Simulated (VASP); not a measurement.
A run of VASP 6.6.1 is set up as follows.

INCAR

```
SYSTEM = Ga
PREC = Accurate ; ENCUT = 500
EDIFF = 1E-6 ; ISMEAR = 0
SIGMA = 0.1 ; LREAL = .FALSE.
LASPH = .TRUE. ; NELM = 120
ALGO = Normal ; ISIF = 2
LWAVE = .FALSE. ; LCHARG = .FALSE.
GGA = PE ; NBANDS = 160
GGA_COMPAT = .FALSE.
```

KPOINTS

```
Automatic mesh
0
G
  3 3 3
  0 0 0
```

Contents of POSCAR:

```
Ga
1.0
    4.5216412773      2.6105708086      5.6518497652
   -4.5216412773      2.6105708086      5.6518497652
    0.0000000000     -5.2211416172      5.6518497652
Ga
22
Direct
    0.6241858800      0.3220168800      0.3220168800
    0.3758141200      0.6779831200      0.6779831200
    0.9787025100      0.2786465400      0.2786465400
    0.6132776500      0.1000577000      0.1000577000
    0.0212974900      0.7213534600      0.7213534600
    0.3867223500      0.8999423000      0.8999423000
    0.3220168800      0.3220168800      0.6241858800
    0.6779831200      0.3758141200      0.6779831200
    0.7213534600      0.0212974900      0.7213534600
    0.1000577000      0.6132776500      0.1000577000
    0.8999423000      0.8999423000      0.3867223500
    0.6779831200      0.6779831200      0.3758141200
    0.0000000000      0.5000000000      0.5000000000
    0.3220168800      0.6241858800      0.3220168800
    0.2786465400      0.9787025100      0.2786465400
    0.7213534600      0.7213534600      0.0212974900
    0.5000000000      0.5000000000      0.0000000000
    0.1000577000      0.1000577000      0.6132776500
    0.8999423000      0.3867223500      0.8999423000
    0.0000000000      0.0000000000      0.0000000000
    0.2786465400      0.2786465400      0.9787025100
    0.5000000000      0.0000000000      0.5000000000
```

Potentials or basis: VASP PAW PBE potentials, release 64 (Ga_d).

Launch:

```bash
$ cat potpaw_PBE.64/Ga_d/POTCAR > POTCAR
$ mpirun -np 1 vasp_std > vasp.out
```

Predict the band gap on the k mesh.

zero (bands 143 and 144 overlap by 0.68 eV).

What does it give for the largest force?

0.164 eV/Å.

Predict the pressure.

3.3 GPa.

Forces on the atoms (eV/Å):
```
Ga  -0.074 -0.042  0.099
Ga   0.074  0.042 -0.099
Ga   0.021  0.012  0.056
Ga   0.096  0.055 -0.121
Ga  -0.021 -0.012 -0.056
Ga  -0.096 -0.055  0.121
Ga   0.000  0.085  0.099
Ga  -0.074  0.042 -0.099
Ga   0.021 -0.012 -0.056
Ga  -0.096  0.055 -0.121
Ga   0.000  0.110  0.121
Ga   0.000 -0.085 -0.099
Ga   0.000  0.000  0.000
Ga   0.074 -0.042  0.099
Ga  -0.021  0.012  0.056
Ga   0.000  0.025 -0.056
Ga   0.000  0.000  0.000
Ga   0.000 -0.110 -0.121
Ga   0.096 -0.055  0.121
Ga   0.000  0.000  0.000
Ga   0.000 -0.025  0.056
Ga   0.000  0.000  0.000
```

Caveat: the cell stands under pressure.

Time and hardware: the PBE single point behind this (22 atoms in its input) took 14 min of wall time on one MPI rank of virtual AMD Turin. The host was shared with other jobs, which can slow a run.
